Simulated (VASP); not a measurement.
# SiW17S35 (a cell with a defect) in VASP: a series of runs, part 2 of 2

VASP 6.6.1. The steps go on from the part before.

### Step 3. Single point, PBE

Input file INCAR:

```
  PREC = Accurate
  ENCUT = 400
  EDIFF = 1E-6
  ISMEAR = -1
  SIGMA = 0.01
  LREAL = Auto
  LASPH = True
  NELM = 120
  ALGO = Normal
  ISIF = 2
  LWAVE = False
  LCHARG = False
  GGA = PE
  NBANDS = 258
  GGA_COMPAT = False
```

Input file KPOINTS:

```
Automatic mesh
0
Gamma
  1 1 1
  0.25 0.25 0.25
```

Input file POSCAR:

```
SiW17S35
1.0
    9.3812494600     -0.0000000900      0.0000000000
   -4.6906246600      8.1244004000      0.0000000000
    0.0000000000      0.0000000000     12.1647637100
W S Si
17 35 1
Direct
    0.1100623514      0.2191378266      0.2493737585
    0.2118244643      0.1057425589      0.7514732886
    0.1101922039      0.5524975941      0.2494984791
    0.2118101096      0.4396065897      0.7477139000
    0.1101508563      0.8858942068      0.2493879022
    0.2242338124      0.7822178050      0.7514095180
    0.4434584960      0.2192491339      0.2496140098
    0.5567725696      0.1052976068      0.7521967276
    0.4434993553      0.5524237860      0.2497736296
    0.4436190653      0.8860279358      0.2494620470
    0.5534043506      0.7831218920      0.7511013703
    0.7766711946      0.2191961970      0.2494045223
    0.8876638119      0.1110792328      0.7515689245
    0.7766569102      0.5524208939      0.2496917034
    0.8902383441      0.4403603323      0.7478862225
    0.7767057018      0.8858379422      0.2492428131
    0.8917496927      0.7806262009      0.7506839368
    0.1068643720      0.2184267123      0.6185517806
    0.2210841754      0.1087851308      0.1187662289
    0.1123142170      0.2211336897      0.8828223298
    0.2208940591      0.1087221004      0.3802833883
    0.1121010929      0.5602675585      0.6182827421
    0.2210800429      0.4420853798      0.1188334655
    0.1103014497      0.5552807558      0.8805801729
    0.2204672969      0.4415643160      0.3801868290
    0.1141428270      0.8952026808      0.6199758713
    0.2208947348      0.7752292290      0.1188057265
    0.1103110750      0.8876190247      0.8828346261
    0.2209913628      0.7755237749      0.3800861886
    0.5539408399      0.1088123215      0.1188446156
    0.4631013630      0.2623070091      0.6728362651
    0.5540003424      0.1087693812      0.3803130860
    0.4381936959      0.5600320757      0.6155529168
    0.5537539674      0.4415270815      0.1190013404
    0.4418035323      0.5417898736      0.8723743520
    0.5538261609      0.4414623260      0.3804846021
    0.4470886738      0.8945920779      0.6184015974
    0.5538575263      0.7747620138      0.1187329623
    0.4420998150      0.8884491159      0.8855282281
    0.5543824215      0.7756775035      0.3801373582
    0.7760761934      0.2187138162      0.6192406579
    0.8872878847      0.1086335685      0.1186033733
    0.7746174808      0.2219338964      0.8820754708
    0.8872933986      0.1084193180      0.3799607616
    0.7854214958      0.5595941379      0.6158768185
    0.8872416426      0.4420193215      0.1187834118
    0.7618784011      0.5400286811      0.8723164752
    0.8874571083      0.4417501617      0.3801550701
    0.7781846576      0.8901793385      0.6207200304
    0.8870381666      0.7748122704      0.1187338959
    0.7772801126      0.8875656204      0.8818359460
    0.8873549603      0.7757007209      0.3800019046
    0.5922672771      0.5223754850      0.7379327765
```

Potentials or basis: VASP PAW PBE potentials, release 64 (W_sv, S, Si).

The run is started by

```console
$ cat potpaw_PBE.64/W_sv/POTCAR potpaw_PBE.64/S/POTCAR potpaw_PBE.64/Si/POTCAR > POTCAR
$ mpirun -np 1 vasp_std > vasp.out
```

OUTCAR:

```text
PREC = Accurate
   ENCUT = 400
   EDIFF = 1E-6
   ISMEAR = -1
   LREAL = Auto
   LASPH = True
   NELM = 120
   ISIF = 2
   GGA = PE

 ion  position               nearest neighbor table
   1  0.110  0.219  0.249-  19 2.40  21 2.40  25 2.41  44 2.41  23 2.41  42 2.41   5 3.13   3 3.13
                            16 3.13   7 3.13   9 3.13  12 3.13
   2  0.212  0.106  0.751-  31 2.27  26 2.34  20 2.37  28 2.39  18 2.40  17 3.03  13 3.07   6 3.09
                             4 3.13   8 3.24
   3  0.110  0.552  0.249-  25 2.40  23 2.40  48 2.41  27 2.41  29 2.41  46 2.41   1 3.13   9 3.13
                            12 3.13   5 3.13  10 3.13  14 3.13
   4  0.212  0.440  0.748-  22 2.39  18 2.39  24 2.39  35 2.41  20 2.42  33 2.44  15 3.02  13 3.06
                             2 3.13   6 3.16  11 3.21  53 3.25
   5  0.110  0.886  0.249-  29 2.40  27 2.40  52 2.41  19 2.41  50 2.41  21 2.41   1 3.13   7 3.13
                            10 3.13  16 3.13   3 3.13  14 3.13
   6  0.224  0.782  0.751-  28 2.39  39 2.41  26 2.42  24 2.42  22 2.42  37 2.43   8 3.08  11 3.08
                             2 3.09  17 3.11   4 3.16  15 3.17
   7  0.443  0.219  0.250-  30 2.40  32 2.40  34 2.41  36 2.41  21 2.41  19 2.41   9 3.13  14 3.13
                            12 3.13  10 3.13   5 3.13   1 3.13
   8  0.557  0.105  0.752-  31 2.27  37 2.36  43 2.37  39 2.40  41 2.41  11 3.01   6 3.08  13 3.08
                            15 3.14   2 3.24
   9  0.443  0.552  0.250-  34 2.40  36 2.40  25 2.41  23 2.41  38 2.41  40 2.41   7 3.13  14 3.13
[... 50 lines left out ...]
  51  0.777  0.888  0.882-  17 2.40  13 2.41  11 2.42
  52  0.887  0.776  0.380-  16 2.40   5 2.41  14 2.41
  53  0.592  0.522  0.738-  33 2.22  35 2.23  47 2.23  45 2.23  31 2.26  17 2.64  11 2.65  15 3.25
                             4 3.25

  LATTYP: Found a hexagonal cell.
 ALAT       =     9.3812494600
 C/A-ratio  =     1.2967103968

  Lattice vectors:

 A1 = (   9.3812494600,  -0.0000000900,   0.0000000000)
 A2 = (  -4.6906246600,   8.1244004000,   0.0000000000)
 A3 = (   0.0000000000,   0.0000000000,  12.1647637100)

Analysis of symmetry for initial positions (statically):
[... 235 lines left out ...]
   AEXX    =    0.0000 exact exchange contribution
   IVDW    =     0    specifies the selected vdW correction
   LEPSILON=     F    determine dielectric tensor
   LRPA    =     F    only Hartree local field effects (RPA)
 non-spin polarized calculation
  energy-cutoff  :      400.00
  volume of cell :      927.16
 maximum number of plane-waves:     16845
 NGX is ok and might be reduce to    64
   NGX = 31   NGY = 31   NGZ = 39

 number of electron     452.0000034 magnetization

 Free energy of the ion-electron system (eV)
  ---------------------------------------------------
  ext. energy  EPLUGINS =         0.00000000
  ---------------------------------------------------
  free energy    TOTEN  =      -407.51536731 eV

  energy without entropy =     -407.51536731  energy(sigma->0) =     -407.51536731

 E-fermi :   7.5651     XC(G=0): -10.9841

 val. band max:        7.3271426276   @ k =   0.2500   0.5000   0.2500
 cond. band min:       7.8438567844   @ k =   0.2500   0.2500   0.2500
 fundamental gap:      0.5167141568
 Fermi energy:         7.5650899734

 k-point     1 :       0.2500    0.2500    0.2500
  band No.  band energies     occupation
      1     -67.0054      2.00000
      2     -67.0007      2.00000
      3     -66.9996      2.00000
      4     -66.9921      2.00000
      5     -66.9913      2.00000
      6     -66.9881      2.00000
[... 1435 lines left out ...]
    237       9.4930      0.00000
    238       9.5396      0.00000
 [bands above 238 left out]

------------------------ aborting loop because EDIFF is reached ----------------------------------------

  FORCE on cell =-STRESS in cart. coord.  units (eV):
  Direction    XX          YY          ZZ          XY          YZ          ZX
  --------------------------------------------------------------------------------------
  -------------------------------------------------------------------------------------
  Total       39.8964139     40.4419748     22.6896062     -0.8694835     -0.5270559      0.1924902
  in kB       68.9427757     69.8855291     39.2086476     -1.5025061     -0.9107759      0.3326315
  external PRESSURE =      59.3456508 kB  Pullay stress =       0.0000000 kB

 VOLUME and BASIS-vectors are now :
 -----------------------------------------------------------------------------
  energy-cutoff  :      400.00
  volume of cell :      927.16
      direct lattice vectors                 reciprocal lattice vectors
     9.381249460 -0.000000090  0.000000000     0.106595610  0.061543003  0.000000000
    -4.690624660  8.124400400  0.000000000     0.000000001  0.123086007  0.000000000
     0.000000000  0.000000000 12.164763710     0.000000000  0.000000000  0.082204638

 POSITION                                       TOTAL-FORCE (eV/Angst)
 -----------------------------------------------------------------------------------
      0.00463      1.78036      3.03357        -0.137173      0.087204      0.000559
      1.49118      0.85909      9.14149         0.083359      0.021650      0.234572
     -1.55782      4.48871      3.03509        -0.160321      0.092998     -0.004034
     -0.07499      3.57154      9.09576         0.152694     -0.027745     -0.040764
     -3.12204      7.19736      3.03374        -0.152099      0.092934      0.003425
     -1.56550      6.35505      9.14072         0.020971     -0.173093     -0.067567
[... 45 lines left out ...]
      4.68598      6.30210      4.62263         0.084078     -0.042459      0.007675
      3.10594      4.24399      8.97678        -0.027530     -0.029194     -0.007815
 -----------------------------------------------------------------------------------
    total drift:                                0.007823      0.000910      0.003704

  FREE ENERGIE OF THE ION-ELECTRON SYSTEM (eV)
  ---------------------------------------------------
  free  energy   TOTEN  =      -407.5153673135 eV

  energy  without entropy=     -407.5153673134  energy(sigma->0) =     -407.51536731
```

OSZICAR:

```text
N       E                     dE             d eps       ncg     rms          rms(c)
DAV:   1     0.469398654825E+04    0.46940E+04   -0.21078E+05  3488   0.146E+03
DAV:   2    -0.339059436461E+00   -0.46943E+04   -0.45753E+04  3552   0.439E+02
DAV:   3    -0.412203765953E+03   -0.41186E+03   -0.40279E+03  3724   0.123E+02
[... 11 lines left out ...]
DAV:  15    -0.407515350127E+03   -0.63636E-04   -0.11714E-04  3840   0.328E-02    0.272E-02
DAV:  16    -0.407515360392E+03   -0.10265E-04   -0.38682E-05  3800   0.203E-02    0.183E-02
DAV:  17    -0.407515365089E+03   -0.46969E-05   -0.96558E-06  3344   0.840E-03    0.879E-03
DAV:  18    -0.407515366587E+03   -0.14978E-05   -0.29249E-06  2616   0.513E-03    0.465E-03
DAV:  19    -0.407515367313E+03   -0.72669E-06   -0.14976E-06  2200   0.284E-03
   1 F= -.40751537E+03 E0= -.40751537E+03  d E =-.995175E-11
```

Wall time 49 min (1 thread of Intel Xeon 8259CL, shared host); peak memory 1.1 GiB.

What came out:

```
Free energy            : -407.5154 eV
Pressure               : 5.9 GPa
Largest force          : 0.292 eV/Å
Band gap on the k mesh : 0.52 eV
```

Forces on the atoms (eV/Å):
```
W   -0.137  0.087  0.001
W    0.083  0.022  0.235
W   -0.160  0.093 -0.004
W    0.153 -0.028 -0.041
W   -0.152  0.093  0.003
W    0.021 -0.173 -0.068
W   -0.149  0.084 -0.003
W    0.144 -0.103  0.087
W   -0.150  0.084 -0.008
W   -0.151  0.073 -0.009
W    0.160 -0.154  0.016
W   -0.133  0.091  0.012
W    0.103  0.010 -0.093
W   -0.158  0.081 -0.003
W    0.277 -0.068 -0.062
W   -0.149  0.085 -0.008
W    0.123  0.106  0.044
S   -0.080  0.064  0.025
S    0.078 -0.048  0.000
S   -0.042  0.054 -0.064
S    0.070 -0.044 -0.002
S   -0.047  0.038  0.003
S    0.073 -0.051  0.002
S   -0.109  0.040  0.031
S    0.070 -0.038 -0.007
S   -0.046 -0.088 -0.187
S    0.055 -0.039  0.005
S    0.007  0.038  0.220
S    0.058 -0.031  0.010
S    0.062 -0.038 -0.004
S   -0.006  0.015 -0.175
S    0.074 -0.034  0.003
S   -0.053  0.005  0.097
S    0.080 -0.043 -0.001
S   -0.076 -0.001 -0.054
S    0.076 -0.044  0.001
S   -0.137  0.117  0.108
S    0.076 -0.034  0.008
S   -0.015  0.052 -0.102
S    0.086 -0.038 -0.009
S   -0.046  0.036  0.008
S    0.077 -0.050  0.002
S   -0.092 -0.008  0.043
S    0.066 -0.043 -0.006
S   -0.034 -0.066 -0.074
S    0.071 -0.039  0.009
S    0.019  0.057  0.033
S    0.067 -0.045 -0.004
S   -0.110  0.033  0.005
S    0.080 -0.037 -0.002
S   -0.134 -0.002 -0.023
S    0.084 -0.042  0.008
Si  -0.028 -0.029 -0.008
```

Stress tensor (GPa, compression positive):
```
 6.89 -0.15  0.03
-0.15  6.99 -0.09
 0.03 -0.09  3.92
```

Levels at points of the mesh, in eV from the valence-band top:
| k point | band 223 | band 224 | band 225 | band 226 | band 227 | band 228 | band 229 | band 230 |
| --- | --- | --- | --- | --- | --- | --- | --- | --- |
| (0.25, 0.25, 0.25) | -0.65 | -0.43 | -0.29 | -0.01 | 0.52 | 1.16 | 1.49 | 1.56 |

Caveat: spin-orbit coupling is left out, which moves the levels of the heavy elements.
